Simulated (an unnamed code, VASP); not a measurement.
ScAl3N4 in VASP and in the unnamed code

```
Sc Al N
1.0
    -3.15031    0.00000    0.00000
     0.00000    5.50531   -0.00359
     1.57515   -2.74944   -5.02002
Sc Al N
1 3 4
Direct
  0.00412 0.33465 0.00824
  0.49963 0.83591 0.99926
  0.75348 0.41732 0.50695
  0.24556 0.91563 0.49111
  0.80018 0.13074 0.60036
  0.30683 0.64403 0.61365
  0.56856 0.21471 0.13712
  0.05765 0.74302 0.11531
```

Change from the starting cell: strained cell.

Alike in both runs: functional LDA; k mesh 8 × 6 × 8; occupations gaussian, width 0.02 eV; no spin polarisation.

The unnamed code relaxed the structure, and its values are those at the end. VASP's run is a single point on that final structure, the one shown.

|  | VASP | unnamed code |
| --- | --- | --- |
| version | VASP 6.6.1 | unnamed code |
| potentials or method | VASP PAW LDA potentials, release 64 (Sc_sv, Al, N) | scalar-relativistic, plane waves, PAW |
| plane-wave cutoff (eV) | 600 | 420 |
| valence electrons in the cell | 40 | 40 |

The unnamed code gave:

| Quantity | Value |
| --- | --- |
| gap on the k mesh at the Fermi level (eV) | 3.98 |
| least direct gap on the mesh (eV) | 4.05 |
| pressure (GPa) | 3.1 |
| rms of the force components (eV/Å) | 0.000 |

**Question.** What did VASP give for the same quantities?

**Answer.** gap on the k mesh at the Fermi level (eV): 3.98; least direct gap on the mesh (eV): 4.04; pressure (GPa): 4.0; rms of the force components (eV/Å): 0.024.

The unnamed code warns that its potentials were made for another functional, while VASP's fit it. LDA's correlation is that of Perdew and Zunger in VASP and of Perdew and Wang (1992) in the unnamed code. The unnamed code's warnings: stress scf threshold loose.

Cost of the runs:

|  | VASP | unnamed code |
| --- | --- | --- |
| wall time | not given | 21 s |
| run on | 1 core | 8 threads |
| processor | virtual AMD Turin | Arm Neoverse V2 |
| launch command | `mpirun -np 1 vasp_std > vasp.out` | `dft run input.yaml --threads 8 --pin off --max-ram 20480MiB --backend cpu --events-out ev --progress --plain --runs-dir out` |

Each run was timed once on a host shared with other jobs, which can slow it. The unnamed code's time covers its whole relaxation, of 6 steps. The unnamed code was a development build. These times show the scale of the cost.
